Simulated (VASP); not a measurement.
# TiAl4Ni3 (P4/mmm) in VASP: single point with PBE

Aim: the single point of TiAl4Ni3 with PBE.

Program: VASP 6.6.1. These are calculated values, not measurements. Logs are shortened: lines on timing, memory, paths and dates and some standing lists are left out, and cuts for length are marked.

## Step 1: The cell of the first run

The structure is tetragonal, space group P4/mmm (No. 123). Conventional cell: a = 4.040 Å, b = 4.040 Å, c = 6.466 Å, α = 90.00°, β = 90.00°, γ = 90.00°. Within 3.5 Å of Ti (site symmetry 4/mmm) lie 8 Al at 2.68 Å and 6 Ni at 2.86 to 3.23 Å. Al (site symmetry 2mm) has 6 Ni at 2.50 to 2.68 Å and 2 Ti at 2.68 Å and 5 Al at 2.86 to 2.93 Å within 3.3 Å. Ni (site symmetry 4/mmm) has 8 Al at 2.50 Å and 6 Ni at 2.86 to 3.23 Å within 3.3 Å. Within 3.3 Å of Ni (site symmetry 4/mmm) lie 8 Al at 2.50 Å and 4 Ni at 2.86 Å and 2 Ti at 3.23 Å. Within 3.5 Å of Ni (site symmetry 4/mmm) lie 8 Al at 2.68 Å and 4 Ti at 2.86 Å and 2 Ni at 3.23 Å.

## Step 2: Single point, PBE, collinear spin, ferrimagnetic start

Input file INCAR:

```
PREC = Accurate ; ENCUT = 600
EDIFF = 1E-6 ; ISMEAR = 0
SIGMA = 0.1 ; LREAL = False
LASPH = True ; NELM = 200
ALGO = Normal ; ISIF = 2
LWAVE = False ; LCHARG = True
ISPIN = 2 ; MAGMOM = 0 0 0 0 0 2 -2 -2
LORBIT = 11 ; LMAXMIX = 4
GGA = PE ; LELF = True
LVHAR = True ; NBANDS = 41
GGA_COMPAT = False
```

Input file KPOINTS:

```
Automatic mesh
0
Gamma
  4 4 4
```

Input file POSCAR:

```
TiAl4Ni3
1.0
    4.0404108834      0.0000000000      0.0000000000
    0.0000000000      4.0404108834      0.0000000000
    0.0000000000      0.0000000000      6.4662345769
Ti Al Ni
1 4 3
Direct
    0.5000000000      0.5000000000      0.5000000000
    0.5000000000      0.0000000000      0.7733774888
    0.0000000000      0.5000000000      0.7733774888
    0.5000000000      0.0000000000      0.2266225112
    0.0000000000      0.5000000000      0.2266225112
    0.0000000000      0.0000000000      0.0000000000
    0.5000000000      0.5000000000      0.0000000000
    0.0000000000      0.0000000000      0.5000000000
```

Potentials or basis: VASP PAW PBE potentials, release 64 (Ti_sv, Al, Ni).

Run with:

```console
> cat potpaw_PBE.64/Ti_sv/POTCAR potpaw_PBE.64/Al/POTCAR potpaw_PBE.64/Ni/POTCAR > POTCAR
> mpirun -np 1 vasp_std > vasp.out
```

OUTCAR:

```text
PREC = Accurate
   ENCUT = 600
   EDIFF = 1E-6
   ISMEAR = 0
   LREAL = False
   LASPH = True
   NELM = 200
   ISIF = 2
   ISPIN = 2
   LORBIT = 11
   GGA = PE

 ion  position               nearest neighbor table
   1  0.500  0.500  0.500-   2 2.68   3 2.68   4 2.68   5 2.68   2 2.68   4 2.68   3 2.68   5 2.68
                             8 2.86   8 2.86   8 2.86   8 2.86
   2  0.500  0.000  0.773-   6 2.50   7 2.50   7 2.50   6 2.50   1 2.68   1 2.68   8 2.68   8 2.68
                             3 2.86   3 2.86   3 2.86   3 2.86   4 2.93
   3  0.000  0.500  0.773-   6 2.50   7 2.50   6 2.50   7 2.50   1 2.68   8 2.68   1 2.68   8 2.68
                             2 2.86   2 2.86   2 2.86   2 2.86   5 2.93
   4  0.500  0.000  0.227-   6 2.50   7 2.50   7 2.50   6 2.50   1 2.68   1 2.68   8 2.68   8 2.68
                             5 2.86   5 2.86   5 2.86   5 2.86   2 2.93
   5  0.000  0.500  0.227-   6 2.50   7 2.50   6 2.50   7 2.50   1 2.68   8 2.68   1 2.68   8 2.68
                             4 2.86   4 2.86   4 2.86   4 2.86   3 2.93
   6  0.000  0.000  0.000-   2 2.50   3 2.50   4 2.50   5 2.50   3 2.50   5 2.50   2 2.50   4 2.50
                             7 2.86   7 2.86   7 2.86   7 2.86
   7  0.500  0.500  0.000-   2 2.50   3 2.50   4 2.50   5 2.50   2 2.50   4 2.50   3 2.50   5 2.50
                             6 2.86   6 2.86   6 2.86   6 2.86
   8  0.000  0.000  0.500-   2 2.68   3 2.68   4 2.68   5 2.68   3 2.68   5 2.68   2 2.68   4 2.68
                             1 2.86   1 2.86   1 2.86   1 2.86

  LATTYP: Found a simple tetragonal cell.
 ALAT       =     4.0404108834
 C/A-ratio  =     1.6003903473

  Lattice vectors:

 A1 = (   4.0404108834,   0.0000000000,   0.0000000000)
 A2 = (   0.0000000000,   4.0404108834,   0.0000000000)
 A3 = (   0.0000000000,   0.0000000000,   6.4662345769)

Analysis of symmetry for initial positions (statically):
=====================================================================
 Subroutine PRICEL returns:
 Original cell was already a primitive cell.

 Routine SETGRP: Setting up the symmetry group for a
 simple tetragonal supercell.

 Subroutine GETGRP returns: Found 16 space group operations
 (whereof 16 operations were pure point group operations)
 out of a pool of 16 trial point group operations.

The static configuration has the point symmetry D_4h.

Analysis of symmetry for dynamics (positions and initial velocities):
=====================================================================
 Subroutine PRICEL returns:
 Original cell was already a primitive cell.

 Routine SETGRP: Setting up the symmetry group for a
 simple tetragonal supercell.

 Subroutine GETGRP returns: Found 16 space group operations
 (whereof 16 operations were pure point group operations)
 out of a pool of 16 trial point group operations.

The dynamic configuration has the point symmetry D_4h.

Analysis of structural, dynamic, and magnetic symmetry:
=====================================================================
 Subroutine PRICEL returns:
 Original cell was already a primitive cell.

 Routine SETGRP: Setting up the symmetry group for a
 simple tetragonal supercell.

 Subroutine GETGRP returns: Found 16 space group operations
 (whereof 16 operations were pure point group operations)
 out of a pool of 16 trial point group operations.

The overall configuration has the point symmetry D_4h.

 Subroutine INISYM returns: Found 16 space group operations
 (whereof 16 operations are pure point group operations),
 and found     1 'primitive' translations

----------------------------------------------------------------------------------------

                                     Primitive cell

  volume of cell :     105.5608

  direct lattice vectors                    reciprocal lattice vectors
     4.040410883  0.000000000  0.000000000     0.247499581  0.000000000  0.000000000
     0.000000000  4.040410883  0.000000000     0.000000000  0.247499581  0.000000000
     0.000000000  0.000000000  6.466234577     0.000000000  0.000000000  0.154649509

  length of vectors
     4.040410883  4.040410883  6.466234577     0.247499581  0.247499581  0.154649509

  position of ions in fractional coordinates (direct lattice)
     0.500000000  0.500000000  0.500000000
     0.500000000  0.000000000  0.773377489
     0.000000000  0.500000000  0.773377489
     0.500000000  0.000000000  0.226622511
     0.000000000  0.500000000  0.226622511
[... 71 lines left out ...]
   ISTART =      0    job   : 0-new  1-cont  2-samecut
   ICHARG =      2    charge: 1-file 2-atom 10-const
   ISPIN  =      2    spin polarized calculation?
   LNONCOLLINEAR =      F non collinear calculations
   LSORBIT =      F    spin-orbit coupling
   LASPH  =      T    aspherical Exc in radial PAW
   ENCUT  =  600.0 eV  44.10 Ry    6.64 a.u.   8.07  8.07 12.91*2*pi/ulx,y,z
   NELM   =    200;   NELMIN=  2; NELMDL= -5     # of ELM steps
   EDIFF  = 0.1E-05   stopping-criterion for ELM
   LREAL  =      F    real-space projection
   EDIFFG = 0.1E-04   stopping-criterion for IOM
   NSW    =      0    number of steps for IOM
   IBRION =     -1    ionic relax: 0-MD 1-quasi-New 2-CG
   NFREE  =      0    steps in history (QN), initial steepest desc. (CG)
   ISIF   =      2    stress and relaxation
   ISYM   =      2    0-nonsym 1-usesym 2-fastsym
   POTIM  = 0.5000    time-step for ionic-motion
   TEBEG  =    0.0;   TEEND  =   0.0 temperature during run
   PSTRESS=    0.0 pullay stress
   NELECT =      54.0000    total number of electrons
   NUPDOWN=      -1.0000    fix difference up-down
   EMIN   =  10.00;   EMAX   =-10.00  energy-range for DOS
   EFERMI =   0.00;   METHOD = LEGACY
   ISMEAR =     0;   SIGMA  =   0.10  broadening in eV -4-tet -1-fermi 0-gaus
   EFERMI_NEDOS =   21; number of points for ismear=-14 and -15
   IALGO  =     38    algorithm
   IMIX   =      4    mixing-type and parameters
     AMIX     =   0.40;   BMIX     =  1.00
     AMIX_MAG =   1.60;   BMIX_MAG =  1.00
  volume/ion in A,a.u.               =      13.20        89.04
  Fermi-wavevector in a.u.,A,eV,Ry     =   1.309298  2.474215 23.323948  1.714262
  Thomas-Fermi vector in A             =   2.439906
   LORBIT       =     11    0 simple, 1 ext, 2 COOP (PROOUT), +10 PAW based schemes
   GGA     = PE    functional components
   LHFCALC =     F    Hartree Fock is set to
   AEXX    =    0.0000 exact exchange contribution
   IVDW    =     0    specifies the selected vdW correction
   LEPSILON=     F    determine dielectric tensor
   LRPA    =     F    only Hartree local field effects (RPA)
 spin polarized calculation
 Gauss-broadening in eV      SIGMA  =   0.10
  energy-cutoff  :      600.00
  volume of cell :      105.56
 maximum number of plane-waves:      3568
   NGX = 17   NGY = 17   NGZ = 25

 number of electron      54.0000011 magnetization       0.0016757

 number of electron      54.0000011 magnetization      -0.0000405

 Free energy of the ion-electron system (eV)
  ---------------------------------------------------
  ext. energy  EPLUGINS =         0.00000000
  ---------------------------------------------------
  free energy    TOTEN  =       -43.43418908 eV

  energy without entropy =      -43.40568959  energy(sigma->0) =      -43.41993934

 E-fermi :   9.3160     XC(G=0): -11.6783

 val. band max:        9.3008887025   @ k =   0.5000   0.5000   0.0000
 cond. band min:       9.3234860613   @ k =   0.5000   0.5000   0.5000
 fundamental gap:      0.0225973588
 Fermi energy:         9.3160410042

 spin component 1

 k-point     1 :       0.0000    0.0000    0.0000
  band No.  band energies     occupation
      1     -47.2906      1.00000
      2     -23.6060      1.00000
      3     -23.6059      1.00000
      4     -23.5805      1.00000
      5      -1.1935      1.00000
      6       2.0804      1.00000
[... 745 lines left out ...]
     38      14.5372      0.00000
     39      14.5372      0.00000
 Fermi energy:         9.3160410042

 spin component 2

 k-point     1 :       0.0000    0.0000    0.0000
  band No.  band energies     occupation
      1     -47.2905      1.00000
      2     -23.6059      1.00000
      3     -23.6059      1.00000
      4     -23.5805      1.00000
      5      -1.1935      1.00000
      6       2.0804      1.00000
[... 745 lines left out ...]
     38      14.5372      0.00000
     39      14.5372      0.00000
 [bands above 39 left out]

------------------------ aborting loop because EDIFF is reached ----------------------------------------

  FORCE on cell =-STRESS in cart. coord.  units (eV):
  Direction    XX          YY          ZZ          XY          YZ          ZX
  --------------------------------------------------------------------------------------
  -------------------------------------------------------------------------------------
  Total       -0.0218638     -0.0218638      0.1767604      0.0000000      0.0000000      0.0000000
  in kB       -0.3318441     -0.3318441      2.6828291      0.0000000      0.0000000      0.0000000
  external PRESSURE =       0.6730470 kB  Pullay stress =       0.0000000 kB

 VOLUME and BASIS-vectors are now :
 -----------------------------------------------------------------------------
  energy-cutoff  :      600.00
  volume of cell :      105.56
      direct lattice vectors                 reciprocal lattice vectors
     4.040410883  0.000000000  0.000000000     0.247499581  0.000000000  0.000000000
     0.000000000  4.040410883  0.000000000     0.000000000  0.247499581  0.000000000
     0.000000000  0.000000000  6.466234577     0.000000000  0.000000000  0.154649509

 POSITION                                       TOTAL-FORCE (eV/Angst)
 -----------------------------------------------------------------------------------
      2.02021      2.02021      3.23312         0.000000      0.000000      0.000000
      2.02021      0.00000      5.00084         0.000000      0.000000      0.007479
      0.00000      2.02021      5.00084         0.000000     -0.000000      0.007479
      2.02021      0.00000      1.46539        -0.000000      0.000000     -0.007479
      0.00000      2.02021      1.46539         0.000000     -0.000000     -0.007479
      0.00000      0.00000      0.00000         0.000000      0.000000      0.000000
      2.02021      2.02021      0.00000         0.000000      0.000000      0.000000
      0.00000      0.00000      3.23312         0.000000      0.000000      0.000000
 -----------------------------------------------------------------------------------
    total drift:                                0.000000     -0.000000     -0.000000

  FREE ENERGIE OF THE ION-ELECTRON SYSTEM (eV)
  ---------------------------------------------------
  free  energy   TOTEN  =       -43.4341890821 eV

  energy  without entropy=      -43.4056895910  energy(sigma->0) =      -43.41993934

 total charge

# of ion       s       p       d       tot
------------------------------------------
    1        2.181   6.128   2.030  10.339
    2        0.401   0.405   0.000   0.806
    3        0.401   0.405   0.000   0.806
    4        0.401   0.405   0.000   0.806
    5        0.401   0.405   0.000   0.806
    6        0.503   0.452   8.521   9.476
    7        0.465   0.546   8.434   9.446
    8        0.450   0.448   8.342   9.240
--------------------------------------------------
tot          5.204   9.197  27.327  41.727

 magnetization (x)

# of ion       s       p       d       tot
------------------------------------------
    1        0.000  -0.000   0.000   0.000
    2        0.000  -0.000   0.000  -0.000
    3        0.000  -0.000   0.000  -0.000
    4        0.000  -0.000   0.000  -0.000
    5        0.000  -0.000   0.000  -0.000
    6        0.000   0.000  -0.000  -0.000
    7       -0.000  -0.000   0.000   0.000
    8       -0.000  -0.000   0.000   0.000
--------------------------------------------------
tot          0.000  -0.000   0.000   0.000
```

It took 6.3 min on 1 thread of Oxide Virtual Turin-like, shared host; peak memory 0.32 GiB.

What came out:

```yaml
Free_energy: -43.4342 eV
Pressure: 0.1 GPa
Largest_force: 0.007 eV/Å
Band_gap_on_the_k_mesh: zero (filled and empty bands overlap)
Net_moment: 0.00 μB per cell
Valence_electrons_inside_the_program's_atomic_spheres: Ti 10.34; Al 0.81; Ni 9.48, 9.45, 9.24
```

Forces in eV/Å, atoms in the order of the input:
```
Ti   0.000  0.000  0.000
Al   0.000  0.000  0.007
Al   0.000  0.000  0.007
Al   0.000  0.000 -0.007
Al   0.000  0.000 -0.007
Ni   0.000  0.000  0.000
Ni   0.000  0.000  0.000
Ni   0.000  0.000  0.000
```

Levels at points of the mesh, in eV from the Fermi level:
Spin up:
| k point | band 25 | band 26 | band 27 | band 28 | band 29 | band 30 |
| --- | --- | --- | --- | --- | --- | --- |
| (0.00, 0.00, 0.00) | 0.20 | 0.20 | 0.20 | 0.44 | 1.84 | 2.11 |
| (0.50, 0.00, 0.00) | -0.93 | -0.68 | -0.08 | 0.65 | 0.86 | 1.35 |
| (0.50, 0.50, 0.00) | -1.60 | -1.03 | -0.64 | -0.22 | -0.22 | -0.02 |
| (0.00, 0.00, 0.50) | -0.34 | 0.15 | 0.66 | 0.66 | 1.06 | 1.06 |
| (0.50, 0.00, 0.50) | -1.02 | -0.45 | -0.40 | 1.24 | 1.59 | 1.62 |
| (0.50, 0.50, 0.50) | -1.61 | -0.67 | -0.55 | 0.01 | 0.01 | 1.29 |
Spin down:
```csv
k point,band 23,band 24,band 25,band 26,band 27,band 28,band 29,band 30,band 31,band 32
"(0.00, 0.00, 0.00)",-1.06,-0.90,0.20,0.20,0.20,0.44,1.84,2.11,2.66,2.66
"(0.50, 0.00, 0.00)",-1.61,-1.04,-0.93,-0.68,-0.08,0.65,0.86,1.35,1.49,2.38
"(0.50, 0.50, 0.00)",-1.70,-1.70,-1.60,-1.03,-0.64,-0.22,-0.22,-0.02,1.29,1.98
"(0.00, 0.00, 0.50)",-1.03,-0.90,-0.34,0.15,0.66,0.66,1.07,1.07,1.21,1.83
"(0.50, 0.00, 0.50)",-1.61,-1.27,-1.02,-0.45,-0.40,1.24,1.59,1.62,2.02,2.55
"(0.50, 0.50, 0.50)",-1.69,-1.69,-1.61,-0.67,-0.55,0.01,0.01,1.29,1.48,2.26
```

Caveat: the k points lie up to 0.39 Å⁻¹ apart, too coarse for converged energies and pressures of a metal; the moments typed at the start vanished in this run.

The gap in the log of VASP goes by the Fermi energy; the results here count the filled bands.